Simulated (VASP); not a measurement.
TiAsSe3, 5 atoms in the cell. The structure is cubic, space group Pm-3m (No. 221). The conventional cell has a = 4.984 Å, b = 4.984 Å, c = 4.984 Å, α = 90.00°, β = 90.00°, γ = 90.00°. Within 4.6 Å of Ti (site symmetry m-3m) lie 12 Se at 3.52 Å and 8 As at 4.32 Å. As (site symmetry m-3m) has 6 Se at 2.49 Å within 3.3 Å. Se (site symmetry 4/mmm) has 2 As at 2.49 Å within 3.3 Å. The cell was generated, and may not be a known phase.

```yaml
Program: VASP 6.6.1
Task: single point
Functional: PBE
Potentials_or_basis: VASP PAW PBE potentials, release 64 (Ti_sv, As, Se)
Cutoff: 520 eV
k_mesh: 8 × 8 × 8
Occupations: gaussian, width 0.1 eV
Spin: collinear spin
Starting_moments: "[2.02, 0.0, 0.0, 0.0, 0.0] μB"
Dipole_correction: no
Further_INCAR_settings: ALGO = Normal; EDIFF = 1e-06; NBANDS = 30
```

Potentials or basis: VASP PAW PBE potentials, release 64 (Ti_sv, As, Se).

The run is started by

```console
$ cat potpaw_PBE.64/Ti_sv/POTCAR potpaw_PBE.64/As/POTCAR potpaw_PBE.64/Se/POTCAR > POTCAR
$ mpirun -np 1 vasp_std > vasp.out
```

Hardware: 1 thread of AMD EPYC 7R13 Processor (Zen 3) (shared host).

How long does it take, and how much memory?

It took 6.5 min on 1 thread of AMD EPYC 7R13 Processor (Zen 3), on a shared host, peak memory 0.39 GiB. Counts: scf iterations 28, k points 35.
